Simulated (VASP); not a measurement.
# ZnO (P1) in VASP: a series of runs, part 2 of 2

VASP 6.6.1. Earlier steps stand in the parts before.

**3. Single point, PBE**

This run uses another cell than the first one, of 9.74 Å³/atom.

Contents of INCAR:

```
SYSTEM = ZnO
ALGO = Normal
EDIFF = 1E-6
ENCUT = 520
GGA = PE
ISIF = 2
ISMEAR = -1
LASPH = .True.
LCHARG = .True.
LELF = .True.
LREAL = Auto
LVHAR = .True.
LWAVE = .False.
NBANDS = 126
NELM = 60
PREC = Accurate
SIGMA = 0.02
```

Contents of KPOINTS:

```
k-points
0
Gamma
  4 4 2
  0 0 0
```

Contents of POSCAR:

```
ZnO
1.0
    5.3812660000      0.0000000000      0.0000000000
    0.0000000000      5.3812660000      0.0000000000
    0.0000000000      0.0000000000      8.0719000000
Zn O
12 12
Direct
   -0.0077121257     -0.0133825386     -0.0038918966
    0.0039236120      0.0027757409      0.3344627659
   -0.0021786695     -0.0016828754      0.6709622270
   -0.0089101710      0.4988433948     -0.0018834475
    0.0023962763      0.5025934418      0.3336806700
    0.0046834704      0.5052727369      0.6721192037
    0.4929711707      0.0035391300      0.0032349261
    0.5025971584     -0.0002772582      0.3267949306
    0.5001230194      0.0050484403      0.6693847793
    0.4928401607      0.4948751836      0.0034073762
    0.5113737176      0.4910684586      0.3311826212
    0.5019294716      0.4929271290      0.6652701347
    0.2150915788      0.2680659161      0.1636962797
    0.2852856558      0.2669641307      0.4974116379
    0.2795830944      0.2658697786      0.8329898785
    0.2559124563      0.7704930401      0.1593033858
    0.2258908963      0.7672915630      0.4937895663
    0.2376572725      0.7713166381      0.8262172475
    0.7214177853      0.2401843730      0.1397630050
    0.7822051540      0.2080610771      0.4732453326
    0.7790456744      0.2433044566      0.8112248665
    0.7492571451      0.7308637038      0.1815400339
    0.7280420630      0.7157962457      0.5164780287
    0.7420698029      0.7483480653      0.8519025260
```

Potentials or basis: VASP PAW PBE potentials, release 64 (Zn, O).

On the command line:

```bash
$ cat potpaw_PBE.64/Zn/POTCAR potpaw_PBE.64/O/POTCAR > POTCAR
$ mpirun -np 1 vasp_std > vasp.out
```

OUTCAR:

```text
SYSTEM = ZnO
   EDIFF = 1E-6
   ENCUT = 520
   GGA = PE
   ISIF = 2
   ISMEAR = -1
   LASPH = .True.
   LREAL = Auto
   NELM = 60
   PREC = Accurate

 ion  position               nearest neighbor table
   1  0.992  0.987  0.996-  24 2.19  18 2.23  16 2.26  19 2.31  21 2.33  13 2.36  22 2.42   4 2.62
                             3 2.63   7 2.69   7 2.70   2 2.73   4 2.76
   2  0.004  0.003  0.334-  20 1.97  17 2.16  13 2.29  16 2.32  22 2.35  14 2.46   8 2.68   5 2.69
                             5 2.69   8 2.70   3 2.72   1 2.73
   3  0.998  0.998  0.671-  21 2.10  18 2.17  17 2.26  20 2.27  24 2.42  23 2.44  15 2.47   1 2.63
                             6 2.65   9 2.68   9 2.70   2 2.72   6 2.73
   4  0.991  0.499  0.998-  13 2.19  24 2.23  19 2.31  22 2.33  21 2.34  15 2.40  18 2.42  16 2.42
                             1 2.62   6 2.63  10 2.68  10 2.70   5 2.71   1 2.76
   5  0.002  0.503  0.334-  13 2.19  22 2.21  17 2.27  20 2.28  14 2.38  23 2.38  16 2.43  11 2.64
                             2 2.69   2 2.69   4 2.71   6 2.73  11 2.74
   6  0.005  0.505  0.672-  21 2.17  23 2.25  18 2.27  17 2.34  15 2.35  24 2.41  14 2.43   4 2.63
                             3 2.65  12 2.68  12 2.71   3 2.73   5 2.73
   7  0.493  0.004  0.003-  19 2.09  16 2.19  24 2.27  15 2.28  18 2.34  13 2.44  22 2.48   8 2.61
                            10 2.64   1 2.69   9 2.70   1 2.70  10 2.74
[... 2715 lines left out ...]
 [bands above 120 left out]

------------------------ aborting loop because EDIFF is reached ----------------------------------------

  FORCE on cell =-STRESS in cart. coord.  units (eV):
  Direction    XX          YY          ZZ          XY          YZ          ZX
  --------------------------------------------------------------------------------------
  -------------------------------------------------------------------------------------
  Total        4.3382878      2.2097035      4.6701941     -0.2149824      0.3386835     -0.3243950
  in kB       29.7361164     15.1460675     32.0111162     -1.4735632      2.3214533     -2.2235152
  external PRESSURE =      25.6311000 kB  Pullay stress =       0.0000000 kB

 VOLUME and BASIS-vectors are now :
 -----------------------------------------------------------------------------
  energy-cutoff  :      520.00
  volume of cell :      233.75
      direct lattice vectors                 reciprocal lattice vectors
     5.381266000  0.000000000  0.000000000     0.185829877  0.000000000  0.000000000
     0.000000000  5.381266000  0.000000000     0.000000000  0.185829877  0.000000000
     0.000000000  0.000000000  8.071900000     0.000000000  0.000000000  0.123886569

 POSITION                                       TOTAL-FORCE (eV/Angst)
 -----------------------------------------------------------------------------------
      5.33977      5.30925      8.04048         0.021157      0.182450      0.329429
      0.02111      0.01494      2.69975         0.538730     -0.402837     -0.339861
      5.36954      5.37221      5.41594         0.090351     -0.071496     -0.468903
      5.33332      2.68441      8.05670        -0.039599     -0.299693      0.230194
      0.01290      2.70459      2.69344         0.282116      0.130284      0.225209
      0.02520      2.71901      5.42528         0.029196      0.085320     -0.285993
[... 16 lines left out ...]
      3.91779      3.85189      4.16896        -0.575230     -0.767021      0.935232
      3.99327      4.02706      6.87647        -0.375258     -0.179713      0.803515
 -----------------------------------------------------------------------------------
    total drift:                                0.000437     -0.019606     -0.010164

  FREE ENERGIE OF THE ION-ELECTRON SYSTEM (eV)
  ---------------------------------------------------
  free  energy   TOTEN  =       -91.2831368651 eV

  energy  without entropy=      -91.2801989014  energy(sigma->0) =      -91.28166788
```

stdout:

```text
POSCAR found type information on POSCAR ZnO
 POSCAR found :  2 types and      24 ions
 scaLAPACK will be used
 LDA part: xc-table for (Slater+PW92), standard interpolation
 POSCAR, INCAR and KPOINTS ok, starting setup
 FFT: planning ... GRIDC
 FFT: planning ... GRID_SOFT
 FFT: planning ... GRID
 WAVECAR not read
 entering main loop
```

It took 11 min on 1 thread of Intel Xeon Platinum 8559C (Emerald Rapids), shared host; peak memory 0.52 GiB.

What came out:

```yaml
Free_energy: -91.2831 eV
Pressure: 2.6 GPa
Largest_force: 1.339 eV/Å
Band_gap_on_the_k_mesh: 0.05 eV
```

Forces in eV/Å, atoms in the order of the input:
```
Zn   0.021  0.182  0.329
Zn   0.539 -0.403 -0.340
Zn   0.090 -0.071 -0.469
Zn  -0.040 -0.300  0.230
Zn   0.282  0.130  0.225
Zn   0.029  0.085 -0.286
Zn  -0.221 -0.349 -0.261
Zn  -0.006 -0.282  0.378
Zn  -0.124 -0.316 -0.234
Zn  -0.133  0.332 -0.093
Zn  -0.106  0.157  0.249
Zn  -0.024  0.245  0.053
O   -0.757  0.448  0.300
O    0.753  0.378  0.156
O    0.673  0.455  0.244
O    0.348  0.413 -0.383
O   -0.644  0.336 -0.340
O   -0.291  0.108 -0.405
O   -0.855 -0.396 -0.610
O    0.220 -0.107 -0.506
O    0.671  0.111 -0.949
O    0.525 -0.209  0.974
O   -0.575 -0.767  0.935
O   -0.375 -0.180  0.804
```

Caveat: the atoms stand as in a frame of molecular dynamics; forces of over 1 eV/Å act on the atoms, so gaps and moduli don't describe the material at rest.

**4. Single point, PBE**

This run uses another cell than the first one, of 10.10 Å³/atom.

Contents of INCAR:

```
PREC = Accurate
ENCUT = 520
EDIFF = 1E-7
ISMEAR = -1
SIGMA = 0.02
LREAL = Auto
LASPH = True
NELM = 60
ALGO = Normal
ISIF = 2
LWAVE = False
LCHARG = True
GGA = PE
LELF = True
LVHAR = True
NBANDS = 126
```

Contents of KPOINTS:

```
Automatic mesh
0
Gamma
  4 4 2
```

Contents of POSCAR:

```
ZnO
1.0
    5.4471870000      0.0000000000      0.0000000000
    0.0000000000      5.4471870000      0.0000000000
    0.0000000000      0.0000000000      8.1707810000
Zn O
12 12
Direct
   -0.0108057608     -0.0182756715     -0.0026337752
    0.0097441120     -0.0015351043      0.3307674015
   -0.0007767312     -0.0035622056      0.6701688615
   -0.0086475827      0.4964555100      0.0002124644
    0.0035221849      0.5030666287      0.3357895653
    0.0048961051      0.5051500894      0.6729667580
    0.4872726051      0.0000701279      0.0022509476
    0.5014004476     -0.0048377263      0.3268740161
    0.4978525613      0.0007290001      0.6687190613
    0.4887577753      0.4994245654      0.0047383475
    0.5150621780      0.4917925527      0.3331653363
    0.5014329414      0.4920275364      0.6652731238
    0.1802332103      0.2990165383      0.1668587128
    0.3217403772      0.2890715887      0.5001515767
    0.3102471055      0.2838663332      0.8406316361
    0.2693871167      0.7967773091      0.1479291882
    0.1932652578      0.7838179596      0.4817608011
    0.2189436493      0.7957615555      0.8135274951
    0.6745813940      0.2323140366      0.1179479661
    0.8013475579      0.1834772700      0.4482368332
    0.8125775744      0.2355180757      0.7785635180
    0.7687619316      0.7157228125      0.2112299914
    0.7061762337      0.6857991106      0.5460617535
    0.7287864360      0.7507915553      0.8825884576
```

Potentials or basis: VASP PAW PBE potentials, release 64 (Zn, O).

On the command line:

```bash
$ cat potpaw_PBE.64/Zn/POTCAR potpaw_PBE.64/O/POTCAR > POTCAR
$ mpirun -np 1 vasp_std > vasp.out
```

OUTCAR:

```text
PREC = Accurate
   ENCUT = 520
   EDIFF = 1E-7
   ISMEAR = -1
   LREAL = Auto
   LASPH = True
   NELM = 60
   ISIF = 2
   GGA = PE

 ion  position               nearest neighbor table
   1  0.989  0.982  0.997-  24 2.12  18 2.20  16 2.20  19 2.40  13 2.45  21 2.46   4 2.64   3 2.68
                             7 2.72   2 2.73   7 2.74   4 2.80
   2  0.010  0.998  0.331-  20 1.80  17 1.97  22 2.25  13 2.31  16 2.33   8 2.68   5 2.70   1 2.73
                             5 2.75   8 2.77   3 2.77
   3  0.999  0.996  0.670-  21 1.87  18 2.00  17 2.20  20 2.34   1 2.68   6 2.68   9 2.72   9 2.73
                             6 2.77   2 2.77
   4  0.991  0.496  0.000-  13 2.02  24 2.21  22 2.42  19 2.44  15 2.46  21 2.50   1 2.64   6 2.68
                            10 2.71  10 2.74   5 2.74   1 2.80
   5  0.004  0.503  0.336-  22 2.00  13 2.02  17 2.20  20 2.26  14 2.48  11 2.66   2 2.70   4 2.74
                             2 2.75   6 2.76  11 2.79
   6  0.005  0.505  0.673-  21 2.00  23 2.17  18 2.28  17 2.41  15 2.47   4 2.68   3 2.68  12 2.71
                            12 2.74   5 2.76   3 2.77
   7  0.487  0.000  0.002-  19 1.88  16 2.01  24 2.13  15 2.25  18 2.40   8 2.65   1 2.72  10 2.72
                             9 2.73  10 2.73   1 2.74
   8  0.501  0.995  0.327-  20 2.17  16 2.21  22 2.31  19 2.34  14 2.35  17 2.40   7 2.65   2 2.68
                            11 2.71  11 2.74   2 2.77   9 2.79
   9  0.498  0.001  0.669-  18 2.23  23 2.29  14 2.30  21 2.32  15 2.32  12 2.68   3 2.72   7 2.73
                             3 2.73  12 2.77   8 2.79
  10  0.489  0.499  0.005-  19 2.00  15 2.03  24 2.14  16 2.33  13 2.40  11 2.69   4 2.71   7 2.72
                             7 2.73   4 2.74  12 2.77
  11  0.515  0.492  0.333-  14 2.05  22 2.10  23 2.29  19 2.42  20 2.48  13 2.51   5 2.66  10 2.69
                             8 2.71  12 2.71   8 2.74   5 2.79
  12  0.501  0.492  0.665-  23 1.82  14 2.00  15 2.10  21 2.38   9 2.68   6 2.71  11 2.71   6 2.74
                             9 2.77  10 2.77
  13  0.180  0.299  0.167-   5 2.02   4 2.02   2 2.31  10 2.40   1 2.45  11 2.51
  14  0.322  0.289  0.500-  12 2.00  11 2.05   9 2.30   8 2.35   5 2.48
  15  0.310  0.284  0.841-  10 2.03  12 2.10   7 2.25   9 2.32   4 2.46   6 2.47
  16  0.269  0.797  0.148-   7 2.01   1 2.20   8 2.21  10 2.33   2 2.33
  17  0.193  0.784  0.482-   2 1.97   3 2.20   5 2.20   8 2.40   6 2.41
  18  0.219  0.796  0.814-   3 2.00   1 2.20   9 2.23   6 2.28   7 2.40
  19  0.675  0.232  0.118-   7 1.88  10 2.00   8 2.34   1 2.40  11 2.42   4 2.44
[... 215 lines left out ...]
 maximum number of plane-waves:      6556
 NGX is ok and might be reduce to    42
   NGX = 21   NGY = 21   NGZ = 31

 number of electron     215.9999984 magnetization

 Free energy of the ion-electron system (eV)
  ---------------------------------------------------
  ext. energy  EPLUGINS =         0.00000000
  ---------------------------------------------------
  free energy    TOTEN  =       -93.30840280 eV

  energy without entropy =      -93.30774947  energy(sigma->0) =      -93.30807613

 E-fermi :   2.5182     XC(G=0): -12.1803

 val. band max:        2.4315523019   @ k =   0.0000   0.0000   0.0000
 cond. band min:       2.5766583607   @ k =   0.0000   0.0000   0.0000
 fundamental gap:      0.1451060589
 Fermi energy:         2.5182117176

 k-point     1 :       0.0000    0.0000    0.0000
  band No.  band energies     occupation
      1     -15.7879      2.00000
      2     -15.0310      2.00000
      3     -14.9463      2.00000
      4     -14.7333      2.00000
      5     -14.6195      2.00000
      6     -14.4352      2.00000
[... 2449 lines left out ...]
    119       8.3191      0.00000
    120       8.4281      0.00000
 [bands above 120 left out]

------------------------ aborting loop because EDIFF is reached ----------------------------------------

  FORCE on cell =-STRESS in cart. coord.  units (eV):
  Direction    XX          YY          ZZ          XY          YZ          ZX
  --------------------------------------------------------------------------------------
  -------------------------------------------------------------------------------------
  Total        9.2919108      3.9341650     11.7086302     -1.0585925      0.4601895     -0.8490209
  in kB       61.4055283     25.9989022     77.3764019     -6.9957010      3.0411588     -5.6107489
  external PRESSURE =      54.9269442 kB  Pullay stress =       0.0000000 kB

 VOLUME and BASIS-vectors are now :
 -----------------------------------------------------------------------------
  energy-cutoff  :      520.00
  volume of cell :      242.44
      direct lattice vectors                 reciprocal lattice vectors
     5.447187000  0.000000000  0.000000000     0.183580993  0.000000000  0.000000000
     0.000000000  5.447187000  0.000000000     0.000000000  0.183580993  0.000000000
     0.000000000  0.000000000  8.170781000     0.000000000  0.000000000  0.122387321

 POSITION                                       TOTAL-FORCE (eV/Angst)
 -----------------------------------------------------------------------------------
      5.38833      5.34764      8.14926        -0.085295      0.308071      0.261763
      0.05308      5.43882      2.70263         1.237330     -1.048257     -1.698580
      5.44296      5.42778      5.47580         0.353065     -0.690634     -1.475856
      5.40008      2.70429      0.00174        -0.442065     -0.251217      0.111044
      0.01919      2.74030      2.74366         0.309738     -0.205718      0.702614
      0.02667      2.75165      5.49866         0.288681      0.387479     -0.404964
[... 16 lines left out ...]
      3.84667      3.73568      4.46175         0.648526      1.245108     -0.022942
      3.96984      4.08970      7.21144        -0.021876     -0.415465      0.759916
 -----------------------------------------------------------------------------------
    total drift:                               -0.005769      0.005543      0.005237

  FREE ENERGIE OF THE ION-ELECTRON SYSTEM (eV)
  ---------------------------------------------------
  free  energy   TOTEN  =       -93.3084027989 eV

  energy  without entropy=      -93.3077494664  energy(sigma->0) =      -93.30807613
```

stdout:

```text
POSCAR found type information on POSCAR ZnO
 POSCAR found :  2 types and      24 ions
 scaLAPACK will be used
 LDA part: xc-table for (Slater+PW92), standard interpolation
 POSCAR, INCAR and KPOINTS ok, starting setup
 FFT: planning ... GRIDC
 FFT: planning ... GRID_SOFT
 FFT: planning ... GRID
 WAVECAR not read
 entering main loop
```

Wall time 27 min (1 thread of Intel Xeon Platinum 8259CL at 2.50GHz (Skylake/Cascade Lake), shared host); peak memory 0.55 GiB.

Results:

- Free energy: -93.3084 eV
- Pressure: 5.5 GPa
- Largest force: 2.348 eV/Å
- Band gap on the k mesh: 0.15 eV

Forces in eV/Å, atoms in the order of the input:
```
Zn  -0.085  0.308  0.262
Zn   1.237 -1.048 -1.699
Zn   0.353 -0.691 -1.476
Zn  -0.442 -0.251  0.111
Zn   0.310 -0.206  0.703
Zn   0.289  0.387 -0.405
Zn  -0.656 -0.647 -1.041
Zn   0.353 -0.031  0.258
Zn   0.009 -0.109 -0.179
Zn  -0.118  0.485  0.016
Zn   0.211 -0.081  0.103
Zn  -0.988 -1.020  1.626
O   -0.603  0.092  0.044
O   -0.110 -0.475 -0.260
O    0.412  0.494 -0.152
O    0.224  0.340 -0.239
O    0.248 -0.226 -0.029
O   -0.040 -0.275 -0.360
O    0.683  0.226  0.353
O   -1.380  1.240  0.473
O   -0.307  0.638  0.510
O   -0.226  0.018  0.645
O    0.649  1.245 -0.023
O   -0.022 -0.415  0.760
```

Caveat: the cell stands under pressure; the atoms stand as in a frame of molecular dynamics; forces of over 1 eV/Å act on the atoms, so gaps and moduli don't describe the material at rest.

**5. Summary**

```tsv
cell	smearing	gap on the mesh (eV)	pressure (GPa)	largest force (eV/Å)
a = 5.292, b = 5.292, c = 7.939 Å, 24 atoms, atomic positions A	fermi-dirac 0.086 eV	-	14.1	2.57
a = 5.381, b = 5.381, c = 8.072 Å, 24 atoms, atomic positions B	fermi-dirac 0.02 eV	0.05	2.6	1.34
a = 5.447, b = 5.447, c = 8.171 Å, 24 atoms, atomic positions C	fermi-dirac 0.02 eV	0.15	5.5	2.35
```

Alike in all rows: task single point; level PBE; potentials or basis VASP PAW PBE potentials, release 64 (Zn, O); no spin polarisation; k mesh 4 × 4 × 2; cutoff (eV) 520.

Caveats: some runs use coarse meshes; the atoms stand as in a frame of molecular dynamics; forces of over 1 eV/Å act on the atoms, so gaps and moduli don't describe the material at rest; the cell stands under pressure (at least some runs).

Absolute energies hang on the potentials; compare differences alone.
